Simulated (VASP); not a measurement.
# Be (Fd-3m) in VASP: settings compared

Aim: see how the results for Be move with the level of theory and the settings. Levels: PBE, r2SCAN. Tasks: electric field gradients.

All numbers are computed with VASP 6.6.1; they aren't measurements. Logs are shortened: lines on timing, memory, paths and dates and some standing lists are left out, and cuts for length are marked.

**1. The cell of the first run**

The structure is cubic, space group Fd-3m (No. 227). Conventional cell: a = 4.961 Å, b = 4.961 Å, c = 4.961 Å, α = 90.00°, β = 90.00°, γ = 90.00°. Be (site symmetry -43m) has 4 Be at 2.15 Å within 2.8 Å.

This isn't the form of Be at room conditions, which is hcp.

**2. Electric field gradients, PBE (15.27 Å³/atom)**

INCAR reads:

```
SYSTEM = Be
PREC = Accurate
ENCUT = 520
EDIFF = 1E-8
ISMEAR = -1
SIGMA = 0.08
LREAL = .FALSE.
LASPH = .TRUE.
NELM = 60
ALGO = Normal
ISIF = 2
LWAVE = .FALSE.
LCHARG = .FALSE.
GGA = PE
LEFG = .TRUE.
NBANDS = 9
```

KPOINTS reads:

```
regular mesh
0
G
  13 13 13
  0 0 0
```

POSCAR reads:

```
Be
1.0
    0.0000000000      2.4806809303      2.4806809303
    2.4806809303      0.0000000000      2.4806809303
    2.4806809303      2.4806809303      0.0000000000
Be
2
Direct
    0.0000000000      0.0000000000      0.0000000000
    0.2500000000      0.2500000000      0.2500000000
```

Potentials or basis: VASP PAW PBE potentials, release 64 (Be).

Run with:

```
$ cat potpaw_PBE.64/Be/POTCAR > POTCAR
$ mpirun -np 1 vasp_std > vasp.out
```

OUTCAR:

```text
SYSTEM = Be
   PREC = Accurate
   ENCUT = 520
   EDIFF = 1E-8
   ISMEAR = -1
   LREAL = .FALSE.
   LASPH = .TRUE.
   NELM = 60
   ISIF = 2
   GGA = PE

 ion  position               nearest neighbor table
   1  0.000  0.000  0.000-   2 2.15   2 2.15   2 2.15   2 2.15
   2  0.250  0.250  0.250-   1 2.15   1 2.15   1 2.15   1 2.15

  LATTYP: Found a face centered cubic cell.
 ALAT       =     4.9613618606

  Lattice vectors:

 A1 = (   0.0000000000,   2.4806809303,   2.4806809303)
 A2 = (   2.4806809303,   0.0000000000,   2.4806809303)
 A3 = (   2.4806809303,   2.4806809303,   0.0000000000)

Analysis of symmetry for initial positions (statically):
=====================================================================
 Subroutine PRICEL returns:
 Original cell was already a primitive cell.

 Routine SETGRP: Setting up the symmetry group for a
 face centered cubic supercell.

 Subroutine GETGRP returns: Found 48 space group operations
 (whereof 24 operations were pure point group operations)
 out of a pool of 48 trial point group operations.

The static configuration has the point symmetry T_d .
 The point group associated with its full space group is O_h .

Analysis of symmetry for dynamics (positions and initial velocities):
=====================================================================
 Subroutine PRICEL returns:
 Original cell was already a primitive cell.

 Routine SETGRP: Setting up the symmetry group for a
 face centered cubic supercell.

 Subroutine GETGRP returns: Found 48 space group operations
 (whereof 24 operations were pure point group operations)
 out of a pool of 48 trial point group operations.

The dynamic configuration has the point symmetry T_d .
 The point group associated with its full space group is O_h .

 Subroutine INISYM returns: Found 48 space group operations
 (whereof 24 operations are pure point group operations),
 and found     1 'primitive' translations

----------------------------------------------------------------------------------------

                                     Primitive cell

  volume of cell :      30.5311

  direct lattice vectors                    reciprocal lattice vectors
     0.000000000  2.480680930  2.480680930    -0.201557562  0.201557562  0.201557562
     2.480680930  0.000000000  2.480680930     0.201557562 -0.201557562  0.201557562
     2.480680930  2.480680930  0.000000000     0.201557562  0.201557562 -0.201557562

  length of vectors
     3.508212616  3.508212616  3.508212616     0.349107938  0.349107938  0.349107938

  position of ions in fractional coordinates (direct lattice)
     0.000000000  0.000000000  0.000000000
     0.250000000  0.250000000  0.250000000

  ion indices of the primitive-cell ions
   primitive index   ion index
                 1           1
                 2           2

----------------------------------------------------------------------------------------

 KPOINTS: regular mesh

Automatic generation of k-mesh.
 Grid dimensions read from file:
 generate k-points for:   13   13   13

 Generating k-lattice:

  Cartesian coordinates                     Fractional coordinates (reciprocal lattice)
    -0.015504428  0.015504428  0.015504428     0.076923077  0.000000000  0.000000000
     0.015504428 -0.015504428  0.015504428     0.000000000  0.076923077  0.000000000
     0.015504428  0.015504428 -0.015504428     0.000000000  0.000000000  0.076923077

  Length of vectors
     0.026854457  0.026854457  0.026854457

  Shift w.r.t. Gamma in fractional coordinates (k-lattice)
     0.000000000  0.000000000  0.000000000

 Subroutine IBZKPT returns following result:
 ===========================================

 Found     84 irreducible k-points:

 Following reciprocal coordinates:
            Coordinates               Weight
  0.000000  0.000000  0.000000      1.000000
  0.076923  0.000000  0.000000      8.000000
  0.153846  0.000000  0.000000      8.000000
  0.230769  0.000000  0.000000      8.000000
  0.307692  0.000000  0.000000      8.000000
  0.384615  0.000000  0.000000      8.000000
[... 16 lines left out ...]
  0.384615  0.153846  0.000000     24.000000
  0.461538  0.153846  0.000000     24.000000
 [... further k-points ...]
   k-points           NKPTS =     84   k-points in BZ     NKDIM =     84   number of bands    NBANDS=      9
   number of dos      NEDOS =    301   number of ions     NIONS =      2
   total plane-waves  NPLWV =  21952
   dimension x,y,z NGX =    28 NGY =   28 NGZ =   28
   dimension x,y,z NGXF=    56 NGYF=   56 NGZF=   56
   ions per type =               2
   NGX,Y,Z   is equivalent  to a cutoff of  13.27, 13.27, 13.27 a.u.
   NGXF,Y,Z  is equivalent  to a cutoff of  26.54, 26.54, 26.54 a.u.
 SYSTEM =  Be
   PREC   = accura    normal or accurate (medium, high low for compatibility)
   ISTART =      0    job   : 0-new  1-cont  2-samecut
   ICHARG =      2    charge: 1-file 2-atom 10-const
   ISPIN  =      1    spin polarized calculation?
   LNONCOLLINEAR =      F non collinear calculations
   LSORBIT =      F    spin-orbit coupling
   LASPH  =      T    aspherical Exc in radial PAW
   ENCUT  =  520.0 eV  38.22 Ry    6.18 a.u.   6.52  6.52  6.52*2*pi/ulx,y,z
   NELM   =     60;   NELMIN=  2; NELMDL= -5     # of ELM steps
   EDIFF  = 0.1E-07   stopping-criterion for ELM
   LREAL  =      F    real-space projection
   EDIFFG = 0.1E-06   stopping-criterion for IOM
   NSW    =      0    number of steps for IOM
   IBRION =     -1    ionic relax: 0-MD 1-quasi-New 2-CG
   NFREE  =      0    steps in history (QN), initial steepest desc. (CG)
   ISIF   =      2    stress and relaxation
   ISYM   =      2    0-nonsym 1-usesym 2-fastsym
   POTIM  = 0.5000    time-step for ionic-motion
   TEBEG  =    0.0;   TEEND  =   0.0 temperature during run
   PSTRESS=    0.0 pullay stress
   NELECT =       4.0000    total number of electrons
   NUPDOWN=      -1.0000    fix difference up-down
   EMIN   =  10.00;   EMAX   =-10.00  energy-range for DOS
   EFERMI =   0.00;   METHOD = LEGACY
   ISMEAR =    -1;   SIGMA  =   0.08  broadening in eV -4-tet -1-fermi 0-gaus
   EFERMI_NEDOS =   21; number of points for ismear=-14 and -15
   IALGO  =     38    algorithm
   IMIX   =      4    mixing-type and parameters
     AMIX     =   0.40;   BMIX     =  1.00
     AMIX_MAG =   1.60;   BMIX_MAG =  1.00
  volume/ion in A,a.u.               =      15.27       103.02
  Fermi-wavevector in a.u.,A,eV,Ry     =   0.831471  1.571253  9.406313  0.691344
  Thomas-Fermi vector in A             =   1.944364
   LORBIT       =      0    0 simple, 1 ext, 2 COOP (PROOUT), +10 PAW based schemes
   GGA     = PE    functional components
   LHFCALC =     F    Hartree Fock is set to
   AEXX    =    0.0000 exact exchange contribution
   IVDW    =     0    specifies the selected vdW correction
   LEPSILON=     F    determine dielectric tensor
   LRPA    =     F    only Hartree local field effects (RPA)
 non-spin polarized calculation
  energy-cutoff  :      520.00
  volume of cell :       30.53
 maximum number of plane-waves:       869
 NGX is ok and might be reduce to    28
   NGX = 13   NGY = 13   NGZ = 13

 number of electron       4.0000000 magnetization

 Free energy of the ion-electron system (eV)
  ---------------------------------------------------
  ext. energy  EPLUGINS =         0.00000000
  ---------------------------------------------------
  free energy    TOTEN  =        -4.26954789 eV

  energy without entropy =       -4.25163313  energy(sigma->0) =       -4.26059051

 E-fermi :   1.5702     XC(G=0):  -8.4328

 val. band max:        1.4899294165   @ k =  -0.3846   0.4615   0.1538
 cond. band min:       1.5716463099   @ k =  -0.4615   0.3846   0.1538
 fundamental gap:      0.0817168935
 Fermi energy:         1.5701505177

 k-point     1 :       0.0000    0.0000    0.0000
  band No.  band energies     occupation
      1      -5.5487      2.00000
      2       6.2196      0.00000
      3       6.2196      0.00000
      4       6.2196      0.00000
      5       8.7153      0.00000
      6       8.7153      0.00000
      7       8.7153      0.00000
      8      15.0884      0.00000
      9      15.5514      0.00000

 k-point     2 :       0.0769    0.0000    0.0000
  band No.  band energies     occupation
      1      -5.4616      2.00000
      2       5.5193      0.00000
      3       6.0253      0.00000
      4       6.0253      0.00000
      5       8.9687      0.00000
      6       8.9687      0.00000
      7       9.2133      0.00000
      8      14.9243      0.00000
      9      15.7320      0.00000

 k-point     3 :       0.1538    0.0000    0.0000
  band No.  band energies     occupation
      1      -5.2006      2.00000
      2       4.1678      0.00000
      3       5.6220      0.00000
      4       5.6220      0.00000
      5       9.4900      0.00000
      6       9.4900      0.00000
      7       9.9933      0.00000
      8      14.5394      0.00000
      9      15.7633      0.00000

 k-point     4 :       0.2308    0.0000    0.0000
  band No.  band energies     occupation
      1      -4.7669      2.00000
      2       2.6921      0.00000
      3       5.2165      0.00000
      4       5.2165      0.00000
      5       9.9110      0.00000
      6       9.9110      0.00000
      7      10.6295      0.00000
      8      14.1012      0.00000
      9      15.5541      0.00000
[... 205 lines left out ...]
 k-point    22 :       0.3077    0.1538    0.0000
  band No.  band energies     occupation
      1      -4.2768      2.00000
      2       2.3660      0.00010
      3       3.9413      0.00000
      4       4.5608      0.00000
      5       8.7903      0.00000
      6      11.1932      0.00000
      7      11.7225      0.00000
      8      12.2119      0.00000
      9      16.8034      0.00000

 k-point    23 :       0.3846    0.1538    0.0000
  band No.  band energies     occupation
      1      -3.6188      2.00000
      2       1.0130      1.99811
      3       3.7870      0.00000
      4       4.0801      0.00000
      5       8.9525      0.00000
      6      11.5966      0.00000
      7      11.6631      0.00000
      8      12.7649      0.00000
      9      16.5703      0.00000

 k-point    24 :       0.4615    0.1538    0.0000
  band No.  band energies     occupation
      1      -2.7987      2.00000
      2      -0.2676      2.00000
      3       3.6439      0.00000
      4       3.7873      0.00000
      5       9.0079      0.00000
      6      11.4015      0.00000
      7      12.1683      0.00000
      8      13.4163      0.00000
      9      16.3442      0.00000

 [... further k-points ...]

------------------------ aborting loop because EDIFF is reached ----------------------------------------

  FORCE on cell =-STRESS in cart. coord.  units (eV):
  Direction    XX          YY          ZZ          XY          YZ          ZX
  --------------------------------------------------------------------------------------
  -------------------------------------------------------------------------------------
  Total       -0.3036079     -0.3036079     -0.3036079     -0.0000000      0.0000000      0.0000000
  in kB      -15.9323894    -15.9323894    -15.9323894     -0.0000000      0.0000000      0.0000000
  external PRESSURE =     -15.9323894 kB  Pullay stress =       0.0000000 kB

 VOLUME and BASIS-vectors are now :
 -----------------------------------------------------------------------------
  energy-cutoff  :      520.00
  volume of cell :       30.53
      direct lattice vectors                 reciprocal lattice vectors
     0.000000000  2.480680930  2.480680930    -0.201557562  0.201557562  0.201557562
     2.480680930  0.000000000  2.480680930     0.201557562 -0.201557562  0.201557562
     2.480680930  2.480680930  0.000000000     0.201557562  0.201557562 -0.201557562

 POSITION                                       TOTAL-FORCE (eV/Angst)
 -----------------------------------------------------------------------------------
      0.00000      0.00000      0.00000        -0.000000     -0.000000     -0.000000
      1.24034      1.24034      1.24034         0.000000      0.000000      0.000000
 -----------------------------------------------------------------------------------
    total drift:                                0.000000      0.000000     -0.000000

  FREE ENERGIE OF THE ION-ELECTRON SYSTEM (eV)
  ---------------------------------------------------
  free  energy   TOTEN  =        -4.2695478925 eV

  energy  without entropy=       -4.2516331343  energy(sigma->0) =       -4.26059051

 Electric field gradients (V/A^2)
---------------------------------------------------------------------
 ion       V_xx      V_yy      V_zz      V_xy      V_xz      V_yz
---------------------------------------------------------------------
   1      -0.000     0.000    -0.000     0.000     0.000     0.000
   2      -0.000     0.000    -0.000     0.000     0.000     0.000
---------------------------------------------------------------------

 Electric field gradients after diagonalization (V/A^2)
 (convention: |V_zz| > |V_xx| > |V_yy|)
----------------------------------------------------------------------
 ion       V_xx      V_yy      V_zz     asymmetry (V_yy - V_xx)/ V_zz
----------------------------------------------------------------------
   1      -0.000    -0.000     0.000       0.000
   2      -0.000    -0.000     0.000       0.000
----------------------------------------------------------------------

           NMR quadrupolar parameters

 Cq : quadrupolar parameter    Cq=e*Q*V_zz/h
 eta: asymmetry parameters     (V_yy - V_xx)/ V_zz
 Q  : nuclear electric quadrupole moment in mb (millibarn)
----------------------------------------------------------------------
 ion       Cq(MHz)       eta       Q (mb)
----------------------------------------------------------------------
   1       0.000       0.000       1.000
   2       0.000       0.000       1.000
----------------------------------------------------------------------
```

Run time: 35 s. Hardware: 1 thread of Intel Xeon 8259CL, shared host; peak memory 0.16 GiB.

What came out:

| Property | Result |
| --- | --- |
| Free energy | -4.2695 eV |
| Pressure | -1.6 GPa |
| Band gap on the k mesh | zero (bands 2 and 3 overlap by 5.90 eV) |
| Largest electric field gradient by atom | under 0.05 V/Å² on every atom |

Levels at points of the mesh, in eV from the Fermi level:
```tsv
k point	band 1	band 2	band 3	band 4	band 5	band 6	band 7
(0.00, 0.00, 0.00)	-7.12	4.65	4.65	4.65	7.15	7.15	7.15
```

**3. Electric field gradients, PBE (15.27 Å³/atom)**

INCAR reads:

```
ALGO = Normal
EDIFF = 1E-8
ENCUT = 520
GGA = PE
ISIF = 2
ISMEAR = -1
LASPH = T
LCHARG = F
LEFG = T
LREAL = F
LWAVE = F
NBANDS = 9
NELM = 80
PREC = Accurate
SIGMA = 0.08
```

KPOINTS reads:

```
k-points
0
Gamma
  13 13 13
```

POSCAR is that of step 2.

Potentials or basis: VASP PAW PBE potentials, release 64 (Be).

Run with:

```
$ cat potpaw_PBE.64/Be/POTCAR > POTCAR
$ mpirun -np 1 vasp_std > vasp.out
```

OUTCAR:

```text
EDIFF = 1E-8
   ENCUT = 520
   GGA = PE
   ISIF = 2
   ISMEAR = -1
   LASPH = T
   LREAL = F
   NELM = 80
   PREC = Accurate

 ion  position               nearest neighbor table
   1  0.000  0.000  0.000-   2 2.15   2 2.15   2 2.15   2 2.15
   2  0.250  0.250  0.250-   1 2.15   1 2.15   1 2.15   1 2.15

  LATTYP: Found a face centered cubic cell.
 ALAT       =     4.9613618606

  Lattice vectors:

 A1 = (   0.0000000000,   2.4806809303,   2.4806809303)
 A2 = (   2.4806809303,   0.0000000000,   2.4806809303)
 A3 = (   2.4806809303,   2.4806809303,   0.0000000000)

[... 501 lines left out ...]
  free  energy   TOTEN  =        -4.2695478925 eV

  energy  without entropy=       -4.2516331343  energy(sigma->0) =       -4.26059051

 Electric field gradients (V/A^2)
---------------------------------------------------------------------
 ion       V_xx      V_yy      V_zz      V_xy      V_xz      V_yz
---------------------------------------------------------------------
   1      -0.000     0.000    -0.000     0.000     0.000     0.000
   2      -0.000     0.000    -0.000     0.000     0.000     0.000
---------------------------------------------------------------------

 Electric field gradients after diagonalization (V/A^2)
 (convention: |V_zz| > |V_xx| > |V_yy|)
----------------------------------------------------------------------
 ion       V_xx      V_yy      V_zz     asymmetry (V_yy - V_xx)/ V_zz
----------------------------------------------------------------------
   1      -0.000    -0.000     0.000       0.000
   2      -0.000    -0.000     0.000       0.000
----------------------------------------------------------------------

           NMR quadrupolar parameters

 Cq : quadrupolar parameter    Cq=e*Q*V_zz/h
 eta: asymmetry parameters     (V_yy - V_xx)/ V_zz
 Q  : nuclear electric quadrupole moment in mb (millibarn)
----------------------------------------------------------------------
 ion       Cq(MHz)       eta       Q (mb)
----------------------------------------------------------------------
   1       0.000       0.000       1.000
   2       0.000       0.000       1.000
----------------------------------------------------------------------
```

stdout:

```text
POSCAR found type information on POSCAR Be
 POSCAR found :  1 types and       2 ions
 scaLAPACK will be used
 LDA part: xc-table for (Slater+PW92), standard interpolation
 POSCAR, INCAR and KPOINTS ok, starting setup
 FFT: planning ... GRIDC
 FFT: planning ... GRID_SOFT
 FFT: planning ... GRID
 WAVECAR not read
 entering main loop
ion   1

ion   2
```

Wall time 29 s (1 thread of Intel Xeon 8259CL, shared host); peak memory 0.16 GiB.

What came out:

- Free energy: -4.2695 eV
- Pressure: -1.6 GPa
- Band gap on the k mesh: zero (bands 2 and 3 overlap by 5.90 eV)
- Largest electric field gradient by atom: under 0.05 V/Å² on every atom

Levels at points of the mesh, in eV from the Fermi level:
| k point | band 1 | band 2 | band 3 | band 4 | band 5 |
| --- | --- | --- | --- | --- | --- |
| (0.00, 0.00, 0.00) | -7.12 | 4.65 | 4.65 | 4.65 | 7.15 |

[end of part 1 of 2]

The gap in the log of VASP goes by the Fermi energy; the results here count the filled bands.